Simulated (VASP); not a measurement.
Input of a VASP 6.6.1 run:

INCAR

```
SYSTEM = GaP
ALGO     = Normal         ! electronic algorithm
EDIFF    = 1E-6           ! SCF threshold, eV
ENCUT    = 500            ! plane-wave cutoff, eV
GGA      = PE             ! functional
GGA_COMPAT= .FALSE.      
ISIF     = 2              ! what is computed and relaxed
ISMEAR   = -1             ! smearing method
LASPH    = .TRUE.         ! aspherical terms in the spheres
LCHARG   = .TRUE.         ! write CHGCAR
LELF     = .TRUE.         ! ELF
LREAL    = .FALSE.        ! projectors in reciprocal space
LVHAR    = .TRUE.       
LWAVE    = .FALSE.        ! write WAVECAR
NBANDS   = 16             ! bands
NELM     = 120            ! most SCF steps
PREC     = Accurate       ! precision mode
SIGMA    = 0.1            ! smearing width, eV
```

Contents of KPOINTS:

```
k-points
0
G
  16 16 16
  0 0 0
```

Contents of POSCAR:

```
GaP
1.0
    0.0000000000      2.2023944753      2.2023944753
    2.2023944753      0.0000000000      2.2023944753
    2.2023944753      2.2023944753      0.0000000000
Ga P
1 1
Direct
    0.0000000000      0.0000000000      0.0000000000
    0.5000000000      0.5000000000      0.5000000000
```

Potentials or basis: VASP PAW PBE potentials, release 64 (Ga_d, P).

Command:

```console
$ cat potpaw_PBE.64/Ga_d/POTCAR potpaw_PBE.64/P/POTCAR > POTCAR
$ mpirun -np 1 vasp_std > vasp.out
```

Problem. Estimate the pressure.

Solution. 119.8 GPa.

Problem. Predict the band gap on the k mesh.

Solution. Zero (bands 9 and 10 overlap by 3.33 eV).

Caveat: the cell stands under pressure.

The PBE single point behind this (2 atoms in its input) took 18 s of wall time on one MPI rank of Intel Xeon 8259CL. The host was shared with other jobs.
